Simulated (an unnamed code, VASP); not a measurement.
One calculation of Cr, two programs

File INCAR:

```
PREC = Accurate ; ENCUT = 520
EDIFF = 1E-7 ; ISMEAR = -1
SIGMA = 0.03 ; LREAL = F
LASPH = T ; NELM = 150
ALGO = Normal ; ISIF = 2
LWAVE = F ; LCHARG = F
ISPIN = 2 ; MAGMOM = 3 3 3 -3
LORBIT = 11 ; LMAXMIX = 4
NBANDS = 36
```

The input KPOINTS:

```
Automatic mesh
0
Gamma
  6 10 6
```

POSCAR

```
Cr
1.0
    0.0000000000      0.0000000000      4.4100000000
    2.7140000000      0.0000000000      0.0000000000
    0.0000000000      4.7007858918      0.0000000000
Cr
4
Direct
    0.2500000000      1.0000000000      0.3333333334
    0.2500000000      0.5000000000      0.8333333334
    0.7500000000      0.5000000000      0.1666666666
    0.7500000000      0.0000000000      0.6666666666
```

Input for the unnamed code:

```yaml
crystal:
  lattice:
    - [0.0, 0.0, 4.41]
    - [2.714, 0.0, 0.0]
    - [0.0, 4.7007858918, 0.0]
  atoms:
    - { symbol: Cr, position: [0.25, 1.0, 0.3333333334], spin: 3.0 }
    - { symbol: Cr, position: [0.25, 0.5, 0.8333333334], spin: 3.0 }
    - { symbol: Cr, position: [0.75, 0.5, 0.1666666666], spin: 3.0 }
    - { symbol: Cr, position: [0.75, 0.0, 0.6666666666], spin: -3.0 }
magnetization:
  spin_polarized: true
kpoints:
  mp_grid: { grid: [6, 10, 6] }
scf:
  occupations: { method: fermi_dirac, width: 0.03 }
  lower_state_search: "off"
hamiltonian:
  xc: lda
  pseudopotentials: { kind: all_electron, datasets: crystal }
output:
  forces: true
  stress: true
  eigenvalues: true
```

Alike in both runs: task single point; functional LDA; k mesh 6 × 10 × 6; occupations fermi-dirac, width 0.03 eV; collinear spin.

```csv
,VASP,unnamed code
version,VASP 6.6.1,unnamed code
potentials or method,"VASP PAW LDA potentials, release 64 (Cr_pv), cutoff 520 eV","all-electron PAW with datasets made for the crystal, scalar-relativistic"
```

VASP gave:

```
rms of the force components (eV/Å)                            : 0.005
net moment per atom (μB)                                      : 0.00
size of the moment on the site where the two differ most (μB) : 0.28
```

Task: Which values does the unnamed code return?

Result: rms of the force components (eV/Å): 0.126; net moment per atom (μB): 0.00; size of the moment on the site where the two differ most (μB): 1.40.

LDA's correlation is that of Perdew and Zunger in VASP and of Perdew and Wang (1992) in the unnamed code. Site moments also hang on the region over which each program counts them. Atom by atom the forces differ by 0.121 eV/Å (rms over components). The unnamed code ran all-electron here, and VASP with PAW potentials. The unnamed code's warnings: seeded moment not kept.

Cost of the runs:

- unnamed code: 5.0 min of wall time on 2 threads of an Arm Neoverse V1, started by `dft run input.yaml --threads 2 --pin off --max-ram 6144MiB --backend cpu --events-out ev --progress --plain --runs-dir out`.

Each time is that of a single run on a shared host, so it is rough. A run may also have computed things that aren't shown. The unnamed code was a development build. These times show the scale of the cost.
